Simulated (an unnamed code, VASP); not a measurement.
# Two plane-wave programs on Al3Ni2

```
Al Ni
1.0
     4.00314    0.00000    0.00000
    -2.00157    3.46682    0.00000
     0.04859    0.00000    4.85946
Al Ni
3 2
Direct
  0.00000 0.00000 0.00000
  0.33364 0.66670 0.64779
  0.66636 0.33330 0.35221
  0.33281 0.66667 0.14555
  0.66719 0.33333 0.85445
```

Change from the starting cell: shear of c along a, cell held, atoms relaxed: +1.0 %.

Alike in both runs: functional PBEsol; k mesh 12 × 12 × 8; occupations gaussian, width 0.1 eV; no spin polarisation.

The unnamed code relaxed the structure, and its values are those at the end. VASP's run is a single point on that final structure, the one shown.

|  | VASP | unnamed code |
| --- | --- | --- |
| version | VASP 6.6.1 | unnamed code |
| potentials or method | VASP PAW PBE potentials, release 64 (Al, Ni), cutoff 520 eV | scalar-relativistic, plane waves, PAW |
| valence electrons in the cell | 29 | 45 |

VASP gave:

```
gap on the k mesh at the Fermi level (eV) : none
pressure (GPa)                            : 0.1
rms of the force components (eV/Å)        : 0.005
```

Problem. Which values does the unnamed code return?

Solution. gap on the k mesh at the Fermi level (eV): none; pressure (GPa): 0.0; rms of the force components (eV/Å): 0.000.

VASP's potentials were made for PBE, not for PBEsol. A gap of «none» marks a metal or a gap that the smearing closes. VASP's potentials hold 29 valence electrons a cell and the unnamed code's 45, so a difference there can come from the potentials and not from the codes. The unnamed code's warnings: stress scf threshold loose.

Cost of the runs:

- unnamed code: 146 s of wall time on 1 thread of an Intel Xeon Platinum 8259CL (Skylake/Cascade Lake), started by `dft run input.yaml --threads 1 --pin off --max-ram 2560MiB --backend cpu --events-out ev --progress --plain --runs-dir out`.

Each run was timed once on a host shared with other jobs, which can slow it. The unnamed code's time covers its whole relaxation, of 3 steps. The unnamed code was a development build.
